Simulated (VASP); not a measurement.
# Cs2Na6TlBi (Fm-3m) in VASP: further runs

Aim: see how the results for Cs2Na6TlBi move with the level of theory and the settings. Levels: r2SCAN, PBE. Tasks: single point.

All numbers are computed with VASP 6.6.1; they aren't measurements. Logs are shortened: lines on timing, memory, paths and dates and some standing lists are left out, and cuts for length are marked.

## Step 1: The cell of the first run

It takes space group Fm-3m (No. 225, cubic). Conventional cell: a = 10.516 Å, b = 10.516 Å, c = 10.516 Å, α = 90.00°, β = 90.00°, γ = 90.00°. Within 3.7 Å of Tl (site symmetry m-3m) lie 6 Na at 2.84 Å. Within 4.9 Å of Cs (site symmetry -43m) lie 12 Na at 3.72 Å and 4 Tl at 4.55 Å and 4 Bi at 4.55 Å. Na (site symmetry 4mm) has 1 Bi at 2.42 Å and 1 Tl at 2.84 Å within 3.2 Å. Bi (site symmetry m-3m) has 6 Na at 2.42 Å within 3.2 Å.

## Step 2: Single point, r2SCAN

POSCAR reads:

```
Cs2Na6TlBi
1.0
    0.0000000000      5.2581510000      5.2581510000
    5.2581510000      0.0000000000      5.2581510000
    5.2581510000      5.2581510000      0.0000000000
Tl Cs Na Bi
1 2 6 1
Direct
    0.5000000000      0.5000000000      0.5000000000
    0.2500000000      0.2500000000      0.2500000000
    0.7500000000      0.7500000000      0.7500000000
    0.7700000000      0.2300000000      0.2300000000
    0.2300000000      0.7700000000      0.2300000000
    0.2300000000      0.7700000000      0.7700000000
    0.7700000000      0.2300000000      0.7700000000
    0.2300000000      0.2300000000      0.7700000000
    0.7700000000      0.7700000000      0.2300000000
    0.0000000000      0.0000000000      0.0000000000
```

INCAR.step1 reads:

```
PREC = Accurate
ENCUT = 520
ISMEAR = -1
SIGMA = 0.1
LREAL = False
LASPH = True
NELM = 60
NBANDS = 55
GGA = PE
ALGO = Normal
EDIFF = 1E-4
LWAVE = True
LCHARG = False
```

INCAR.step2 reads:

```
PREC = Accurate
ENCUT = 520
EDIFF = 1E-6
ISMEAR = -1
SIGMA = 0.1
LREAL = False
LASPH = True
NELM = 60
ALGO = Normal
ISIF = 2
LWAVE = False
LCHARG = False
METAGGA = R2SCAN
LMIXTAU = True
NBANDS = 55
ISTART = 1
```

KPOINTS reads:

```
Automatic mesh
0
Gamma
  3 3 3
```

Potentials or basis: VASP PAW PBE potentials, release 64 (Tl_d, Cs_sv, Na_pv, Bi_d).

The run is started by

```
$ cat potpaw_PBE.64/Tl_d/POTCAR potpaw_PBE.64/Cs_sv/POTCAR potpaw_PBE.64/Na_pv/POTCAR potpaw_PBE.64/Bi_d/POTCAR > POTCAR
$ cp INCAR.step1 INCAR
$ mpirun -np 1 vasp_std > vasp.out
$ cp INCAR.step2 INCAR
$ mpirun -np 1 vasp_std > vasp.out
```

OUTCAR:

```text
PREC = Accurate
   ENCUT = 520
   EDIFF = 1E-6
   ISMEAR = -1
   LREAL = False
   LASPH = True
   NELM = 60
   ISIF = 2
   METAGGA = R2SCAN
   ISTART = 1

 ion  position               nearest neighbor table
   1  0.500  0.500  0.500-   4 2.84   5 2.84   6 2.84   7 2.84   8 2.84   9 2.84
   2  0.250  0.250  0.250-
   3  0.750  0.750  0.750-
   4  0.770  0.230  0.230-  10 2.42   1 2.84
   5  0.230  0.770  0.230-  10 2.42   1 2.84
   6  0.230  0.770  0.770-  10 2.42   1 2.84
   7  0.770  0.230  0.770-  10 2.42   1 2.84
   8  0.230  0.230  0.770-  10 2.42   1 2.84
   9  0.770  0.770  0.230-  10 2.42   1 2.84
  10  0.000  0.000  0.000-   4 2.42   5 2.42   6 2.42   7 2.42   8 2.42   9 2.42

  LATTYP: Found a face centered cubic cell.
 ALAT       =    10.5163020000

  Lattice vectors:

 A1 = (   0.0000000000,   5.2581510000,   5.2581510000)
 A2 = (   5.2581510000,   0.0000000000,   5.2581510000)
 A3 = (   5.2581510000,   5.2581510000,   0.0000000000)

Analysis of symmetry for initial positions (statically):
=====================================================================
 Subroutine PRICEL returns:
 Original cell was already a primitive cell.

 Routine SETGRP: Setting up the symmetry group for a
 face centered cubic supercell.

 Subroutine GETGRP returns: Found 48 space group operations
 (whereof 48 operations were pure point group operations)
 out of a pool of 48 trial point group operations.

The static configuration has the point symmetry O_h .

Analysis of symmetry for dynamics (positions and initial velocities):
=====================================================================
 Subroutine PRICEL returns:
 Original cell was already a primitive cell.

 Routine SETGRP: Setting up the symmetry group for a
 face centered cubic supercell.

 Subroutine GETGRP returns: Found 48 space group operations
 (whereof 48 operations were pure point group operations)
 out of a pool of 48 trial point group operations.

The dynamic configuration has the point symmetry O_h .

 Subroutine INISYM returns: Found 48 space group operations
 (whereof 48 operations are pure point group operations),
 and found     1 'primitive' translations

----------------------------------------------------------------------------------------

                                     Primitive cell

  volume of cell :     290.7563

  direct lattice vectors                    reciprocal lattice vectors
     0.000000000  5.258151000  5.258151000    -0.095090461  0.095090461  0.095090461
     5.258151000  0.000000000  5.258151000     0.095090461 -0.095090461  0.095090461
     5.258151000  5.258151000  0.000000000     0.095090461  0.095090461 -0.095090461

  length of vectors
     7.436148457  7.436148457  7.436148457     0.164701509  0.164701509  0.164701509

  position of ions in fractional coordinates (direct lattice)
     0.500000000  0.500000000  0.500000000
     0.250000000  0.250000000  0.250000000
     0.750000000  0.750000000  0.750000000
     0.770000000  0.230000000  0.230000000
     0.230000000  0.770000000  0.230000000
     0.230000000  0.770000000  0.770000000
     0.770000000  0.230000000  0.770000000
     0.230000000  0.230000000  0.770000000
     0.770000000  0.770000000  0.230000000
     0.000000000  0.000000000  0.000000000

  ion indices of the primitive-cell ions
   primitive index   ion index
                 1           1
                 2           2
                 3           3
                 4           4
                 5           5
                 6           6
                 7           7
                 8           8
                 9           9
                10          10

----------------------------------------------------------------------------------------

 KPOINTS: Automatic mesh

Automatic generation of k-mesh.
 Grid dimensions read from file:
 generate k-points for:    3    3    3

 Generating k-lattice:

  Cartesian coordinates                     Fractional coordinates (reciprocal lattice)
    -0.031696820  0.031696820  0.031696820     0.333333333  0.000000000  0.000000000
     0.031696820 -0.031696820  0.031696820     0.000000000  0.333333333  0.000000000
     0.031696820  0.031696820 -0.031696820     0.000000000  0.000000000  0.333333333

  Length of vectors
     0.054900503  0.054900503  0.054900503

  Shift w.r.t. Gamma in fractional coordinates (k-lattice)
     0.000000000  0.000000000  0.000000000

 Subroutine IBZKPT returns following result:
 ===========================================

 Found      4 irreducible k-points:

 Following reciprocal coordinates:
            Coordinates               Weight
  0.000000  0.000000  0.000000      1.000000
  0.333333  0.000000  0.000000      8.000000
  0.333333  0.333333  0.000000      6.000000
 -0.333333  0.333333  0.000000     12.000000
   k-points           NKPTS =      4   k-points in BZ     NKDIM =      4   number of bands    NBANDS=     55
   number of dos      NEDOS =    301   number of ions     NIONS =     10
   total plane-waves  NPLWV = 175616
   dimension x,y,z NGX =    56 NGY =   56 NGZ =   56
   dimension x,y,z NGXF=   112 NGYF=  112 NGZF=  112
   ions per type =               1   2   6   1
   NGX,Y,Z   is equivalent  to a cutoff of  12.52, 12.52, 12.52 a.u.
   NGXF,Y,Z  is equivalent  to a cutoff of  25.04, 25.04, 25.04 a.u.
 SYSTEM =  unknown system
   PREC   = accura    normal or accurate (medium, high low for compatibility)
   ISTART =      1    job   : 0-new  1-cont  2-samecut
   ICHARG =      0    charge: 1-file 2-atom 10-const
   ISPIN  =      1    spin polarized calculation?
   LNONCOLLINEAR =      F non collinear calculations
   LSORBIT =      F    spin-orbit coupling
   LASPH  =      T    aspherical Exc in radial PAW
   ENCUT  =  520.0 eV  38.22 Ry    6.18 a.u.  13.83 13.83 13.83*2*pi/ulx,y,z
   NELM   =     60;   NELMIN=  2; NELMDL=  0     # of ELM steps
   EDIFF  = 0.1E-05   stopping-criterion for ELM
   LREAL  =      F    real-space projection
   EDIFFG = 0.1E-04   stopping-criterion for IOM
   NSW    =      0    number of steps for IOM
   IBRION =     -1    ionic relax: 0-MD 1-quasi-New 2-CG
   NFREE  =      0    steps in history (QN), initial steepest desc. (CG)
   ISIF   =      2    stress and relaxation
   ISYM   =      2    0-nonsym 1-usesym 2-fastsym
   POTIM  = 0.5000    time-step for ionic-motion
   TEBEG  =    0.0;   TEEND  =   0.0 temperature during run
   PSTRESS=    0.0 pullay stress
   NELECT =      88.0000    total number of electrons
   NUPDOWN=      -1.0000    fix difference up-down
   EMIN   =  10.00;   EMAX   =-10.00  energy-range for DOS
   EFERMI =   0.00;   METHOD = LEGACY
   ISMEAR =    -1;   SIGMA  =   0.10  broadening in eV -4-tet -1-fermi 0-gaus
   EFERMI_NEDOS =   21; number of points for ismear=-14 and -15
   IALGO  =     38    algorithm
   IMIX   =      4    mixing-type and parameters
     AMIX     =   0.40;   BMIX     =  1.00
     AMIX_MAG =   1.60;   BMIX_MAG =  1.00
  volume/ion in A,a.u.               =      29.08       196.21
  Fermi-wavevector in a.u.,A,eV,Ry     =   1.099156  2.077104 16.437796  1.208144
  Thomas-Fermi vector in A             =   2.235546
   LORBIT       =      0    0 simple, 1 ext, 2 COOP (PROOUT), +10 PAW based schemes
   METAGGA = R2SCAN    functional components
   LHFCALC =     F    Hartree Fock is set to
   AEXX    =    0.0000 exact exchange contribution
   IVDW    =     0    specifies the selected vdW correction
   LEPSILON=     F    determine dielectric tensor
   LRPA    =     F    only Hartree local field effects (RPA)
 non-spin polarized calculation
  energy-cutoff  :      520.00
  volume of cell :      290.76
 maximum number of plane-waves:      7837
   NGX = 27   NGY = 27   NGZ = 27

 number of electron      88.0000005 magnetization

 Free energy of the ion-electron system (eV)
  ---------------------------------------------------
  ext. energy  EPLUGINS =         0.00000000
  ---------------------------------------------------
  free energy    TOTEN  =      -178.65441722 eV

  energy without entropy =     -178.60385869  energy(sigma->0) =     -178.62913795

 E-fermi :   3.6281     XC(G=0):  -8.7552

 val. band max:        3.4025637699   @ k =   0.0000   0.0000   0.0000
 cond. band min:       3.9064568458   @ k =   0.3333   0.3333   0.0000
 fundamental gap:      0.5038930759
 Fermi energy:         3.6281425302

 k-point     1 :       0.0000    0.0000    0.0000
  band No.  band energies     occupation
      1     -22.4006      2.00000
      2     -22.4006      2.00000
      3     -22.3539      2.00000
      4     -22.2696      2.00000
      5     -22.2696      2.00000
      6     -22.2694      2.00000
[... 47 lines left out ...]
     54       7.3850      0.00000
     55       7.9725      0.00000

 k-point     2 :       0.3333    0.0000    0.0000
  band No.  band energies     occupation
      1     -22.4014      2.00000
      2     -22.4014      2.00000
      3     -22.3479      2.00000
      4     -22.2731      2.00000
      5     -22.2667      2.00000
      6     -22.2665      2.00000
[... 47 lines left out ...]
     54       7.6097      0.00000
     55       7.6126      0.00000

 k-point     3 :       0.3333    0.3333    0.0000
  band No.  band energies     occupation
      1     -22.4057      2.00000
      2     -22.4006      2.00000
      3     -22.3471      2.00000
      4     -22.2676      2.00000
      5     -22.2674      2.00000
      6     -22.2669      2.00000
[... 47 lines left out ...]
     54       7.2210      0.00000
     55       7.7890      0.00000

 k-point     4 :      -0.3333    0.3333    0.0000
  band No.  band energies     occupation
      1     -22.4054      2.00000
      2     -22.4014      2.00000
      3     -22.3452      2.00000
      4     -22.2698      2.00000
      5     -22.2657      2.00000
      6     -22.2654      2.00000
[... 47 lines left out ...]
     54       7.1224      0.00000
     55       7.5529      0.00000

------------------------ aborting loop because EDIFF is reached ----------------------------------------

  FORCE on cell =-STRESS in cart. coord.  units (eV):
  Direction    XX          YY          ZZ          XY          YZ          ZX
  --------------------------------------------------------------------------------------
  -------------------------------------------------------------------------------------
  Total       25.3622650     25.3622650     25.3622650      0.0000000      0.0000000      0.0000000
  in kB      139.7556781    139.7556781    139.7556781      0.0000000      0.0000000      0.0000000
  external PRESSURE =     139.7556781 kB  Pullay stress =       0.0000000 kB

 VOLUME and BASIS-vectors are now :
 -----------------------------------------------------------------------------
  energy-cutoff  :      520.00
  volume of cell :      290.76
      direct lattice vectors                 reciprocal lattice vectors
     0.000000000  5.258151000  5.258151000    -0.095090461  0.095090461  0.095090461
     5.258151000  0.000000000  5.258151000     0.095090461 -0.095090461  0.095090461
     5.258151000  5.258151000  0.000000000     0.095090461  0.095090461 -0.095090461

 POSITION                                       TOTAL-FORCE (eV/Angst)
 -----------------------------------------------------------------------------------
      5.25815      5.25815      5.25815        -0.000000     -0.000000      0.000000
      2.62908      2.62908      2.62908        -0.000000     -0.000000      0.000000
      7.88723      7.88723      7.88723         0.000000     -0.000000      0.000000
      2.41875      5.25815      5.25815         3.284349     -0.000000      0.000000
      5.25815      2.41875      5.25815        -0.000000      3.284349      0.000000
      8.09755      5.25815      5.25815        -3.284349     -0.000000      0.000000
      5.25815      8.09755      5.25815        -0.000000     -3.284349      0.000000
      5.25815      5.25815      2.41875        -0.000000     -0.000000      3.284349
      5.25815      5.25815      8.09755        -0.000000     -0.000000     -3.284349
      0.00000      0.00000      0.00000        -0.000000     -0.000000      0.000000
 -----------------------------------------------------------------------------------
    total drift:                                0.000000      0.000000      0.000000

  FREE ENERGIE OF THE ION-ELECTRON SYSTEM (eV)
  ---------------------------------------------------
  free  energy   TOTEN  =      -178.6544172198 eV

  energy  without entropy=     -178.6038586877  energy(sigma->0) =     -178.62913795
```

Run time: 4.3 min. Hardware: 1 thread of Intel Xeon Platinum 8488C (Sapphire Rapids), shared host; peak memory 0.5 GiB.

Results:

- Free energy: -178.6544 eV
- Pressure: 14.0 GPa
- Largest force: 3.284 eV/Å
- Band gap on the k mesh: zero (filled and empty bands touch)

Forces in eV/Å, atoms in the order of the input:
```
Tl   0.000  0.000  0.000
Cs   0.000  0.000  0.000
Cs   0.000  0.000  0.000
Na   3.284  0.000  0.000
Na   0.000  3.284  0.000
Na  -3.284  0.000  0.000
Na   0.000 -3.284  0.000
Na   0.000  0.000  3.284
Na   0.000  0.000 -3.284
Bi   0.000  0.000  0.000
```

Caveat: the cell stands under pressure; the PAW data sets were made with another functional, which shifts forces and pressure a little; spin-orbit coupling is left out, which moves the levels of the heavy elements.

[end of part 1 of 2]

The gap in the log of VASP goes by the Fermi energy; the results here count the filled bands.